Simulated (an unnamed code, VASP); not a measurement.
# SnSe in VASP and in the unnamed code

```
CELL_PARAMETERS angstrom
4.42265 0.00000 0.00000
0.00000 4.42265 0.00000
0.00000 0.00000 5.44162
ATOMIC_POSITIONS crystal
Sn 0.50000 0.00000 0.22011
Sn 0.00000 0.50000 0.77989
Se 0.50000 0.00000 0.74994
Se 0.00000 0.50000 0.25006
```

Alike in both runs: task single point; functional PBE; dispersion D3(BJ); k mesh 8 × 8 × 6; occupations gaussian, width 0.03 eV; no spin polarisation.

|  | VASP | unnamed code |
| --- | --- | --- |
| version | VASP 6.6.1 | unnamed code |
| potentials or method | VASP PAW PBE potentials, release 64 (Sn_d, Se) | scalar-relativistic, plane waves, PAW |
| plane-wave cutoff (eV) | 520 | 420 |
| valence electrons in the cell | 40 | 60 |

```csv
,VASP,unnamed code,unnamed code less VASP
gap on the k mesh at the Fermi level (eV),0.01,0.01,0.000
least direct gap on the mesh (eV),0.15,0.15,-0.003
pressure (GPa),4.3,4.2,-0.02
"traceless stress, the component that is largest in VASP (GPa)",16.67,16.63,-0.047
rms of the force components (eV/Å),0.546,0.537,-0.0091
```

Atom by atom the forces differ by 0.009 eV/Å (rms over components). VASP's potentials hold 40 valence electrons a cell and the unnamed code's 60, so a difference there can come from the potentials and not from the codes.

Time and hardware:

- unnamed code: 16 s of wall time on 1 thread of an Arm Neoverse V1, started by `dft run input.yaml --threads 1 --pin off --max-ram 2048MiB --backend cpu --events-out ev --progress --plain --runs-dir out`.

Each run was timed once on a host shared with other jobs, which can slow it. A run may also have computed things that aren't shown. The unnamed code was a development build.
